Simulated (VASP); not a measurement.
## BaN: single point with PBE

BaN:

```
CELL_PARAMETERS angstrom
5.50577 0.00000 0.00000
-2.75289 4.76814 0.00000
0.00000 0.00000 4.46189
ATOMIC_POSITIONS crystal
Ba 0.00000 0.00000 0.50000
N 0.00000 0.00000 0.00000
```

The cell was generated, and may not be a known phase.

| Item | Value |
| --- | --- |
| Program | VASP 6.6.1 |
| Task | single point |
| Functional | PBE |
| Potentials or basis | VASP PAW PBE potentials, release 64 (Ba_sv, N) |
| Cutoff | 600 eV |
| k mesh | 6 × 6 × 4 |
| Occupations | gaussian, width 0.1 eV |
| Spin | no spin polarisation |

- Pressure: 1.5 GPa
- Band gap on the k mesh: zero (an odd number of electrons rules out a gap without spin polarisation)

Stress tensor (GPa, compression positive):
```
0.31 0.00 0.00
0.00 0.31 0.00
0.00 0.00 3.74
```

Levels at points of the mesh, in eV from the Fermi level:
| k point | band 3 | band 4 | band 5 | band 6 | band 7 | band 8 | band 9 | band 10 | band 11 | band 12 |
| --- | --- | --- | --- | --- | --- | --- | --- | --- | --- | --- |
| (0.00, 0.00, 0.00) | -13.01 | -13.01 | -12.02 | -0.29 | -0.29 | -0.13 | 2.41 | 2.65 | 2.65 | 4.55 |
| (0.50, 0.00, 0.00) | -13.05 | -13.02 | -12.01 | -0.59 | -0.34 | 1.21 | 2.41 | 2.58 | 3.84 | 3.92 |
| (0.00, 0.00, 0.50) | -12.95 | -12.95 | -7.53 | -2.50 | -1.47 | -1.47 | 1.01 | 2.88 | 3.10 | 3.10 |
| (0.50, 0.00, 0.50) | -12.98 | -12.96 | -7.53 | -2.49 | -1.75 | -1.53 | 2.05 | 3.47 | 4.16 | 4.51 |

Run time: 44 s on 1 thread of Intel Xeon 8481C (shared host), peak memory 0.27 GiB.

Caveat: spin-orbit coupling is left out, which moves the levels of the heavy elements; an odd number of electrons without spin polarisation forces a metal; a magnetic or distorted state may lie lower.
